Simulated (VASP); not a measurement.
Crystal: Rh.

```
Rh
1.0
     2.73098    0.00000    0.00000
    -1.36549    2.36510    0.00000
     0.00000    0.00000    4.42849
Rh
2
Direct
  0.66667 0.33333 0.75000
  0.33333 0.66667 0.25000
```

This isn't the form of Rh at room conditions, which is fcc.

```yaml
Program: VASP 6.6.1
Task: relaxation of cell and atoms
Functional: LDA
Potentials_or_basis: VASP PAW LDA potentials, release 64 (Rh_pv)
Cutoff: 600 eV
k_mesh: 13 × 13 × 7
Occupations: methfessel-paxton, width 0.15 eV
Spin: no spin polarisation
```

At the start: pressure -19.0 GPa; volume 14.30 Å³/atom.

Task: Where does the relaxation end?

Result: Over 6 steps the energy falls by 63.5 meV/atom and the volume is 13.30 Å³/atom (-7.0 %); space group P6_3/mmc (No. 194, to 0.1 Å) before and after.

Step by step:
```csv
step,energy change (eV),largest force (eV/Å),pressure (GPa),volume (Å³)
1,0.0000,0.0000,-18.97,28.60
2,0.9366,0.0000,91.60,22.15
3,-0.1264,0.0000,-1.52,26.74
4,-0.1270,0.0000,-0.43,26.64
5,-0.1270,0.0000,0.05,26.61
6,-0.1271,0.0000,0.03,26.61
```

Final structure:
```xyz
2
Lattice="2.6688 0.0000 0.0000 -1.3344 2.3112 0.0000 0.0000 0.0000 4.3136" Properties=species:S:1:pos:R:3 pbc="T T T"
Rh    1.3344    0.7704    3.2352
Rh    0.0000    1.5408    1.0784
```

Cost: the LDA cell relaxation behind this (2 atoms in its input) took 3 min on one MPI rank of Intel Xeon Platinum 8488C (Sapphire Rapids). Launch command: `mpirun -np 1 vasp_std > vasp.out`. The host was shared with other jobs.
